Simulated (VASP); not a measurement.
Set up this calculation in VASP 6.6.1, as the native input.

```yaml
Task: single point
Functional: PBE
Potentials_or_basis: VASP PAW PBE potentials, release 64 (O, Zr_sv)
Cutoff: 520 eV
k_mesh: 9 × 9 × 1
Occupations: gaussian, width 0.03 eV
Spin: no spin polarisation
Dipole_correction: yes
Further_INCAR_settings: ALGO = Normal; EDIFF = 1e-06; NBANDS = 73; NELMDL = -8
```

The structure of ZrO2 lies in POSCAR:

```
ZrO2
1.0
    3.6174700156      0.0000000000      0.0000000000
   -1.8087350078      3.1328208646      0.0000000000
    0.0000000000      0.0000000000     27.2913866639
O Zr
10 5
Direct
    1.0000000000      0.0000000000      0.2564911811
    0.3333330000      0.6666670000      0.3106050736
    0.6666670000      0.3333330000      0.3647152688
    1.0000000000      1.0000000000      0.4188291613
    0.3333330000      0.6666670000      0.4729430538
    0.6666670000      0.3333330000      0.5270569462
    1.0000000000      0.0000000000      0.5811708387
    0.3333330000      0.6666670000      0.6352847312
    0.6666670000      0.3333330000      0.6893949264
    1.0000000000      0.0000000000      0.7435088189
    0.6666670000      0.3333330000      0.2835481274
    0.3333330000      0.6666670000      0.3917722150
    0.0000000000      0.0000000000      0.5000000000
    0.6666670000      0.3333330000      0.6082277850
    0.3333330000      0.6666670000      0.7164518726
```

One way to write it, as run:

INCAR

```
SYSTEM = ZrO2
PREC = Accurate
ENCUT = 520
EDIFF = 1E-6
ISMEAR = 0
SIGMA = 0.03
LREAL = .False.
LASPH = .True.
NELM = 120
ALGO = Normal
ISIF = 2
LWAVE = .False.
LCHARG = .False.
LDIPOL = .True.
IDIPOL = 3
DIPOL = 0.5 0.5 0.500
GGA = PE
NBANDS = 73
GGA_COMPAT = .False.
NELMDL = -8
```

KPOINTS

```
regular mesh
0
Gamma
  9 9 1
  0 0 0
```

Potentials or basis: VASP PAW PBE potentials, release 64 (O, Zr_sv).

Run with:

```console
$ cat potpaw_PBE.64/O/POTCAR potpaw_PBE.64/Zr_sv/POTCAR > POTCAR
$ mpirun -np 1 vasp_std > vasp.out
```

It gave:

| Property | Result |
| --- | --- |
| Largest force | 0.843 eV/Å |
| Band gap on the k mesh | 3.48 eV (least direct gap 3.81 eV) |

It took 16 min on 1 thread of Oxide Virtual Turin-like Processor, with other jobs on the host, peak memory 0.48 GiB.
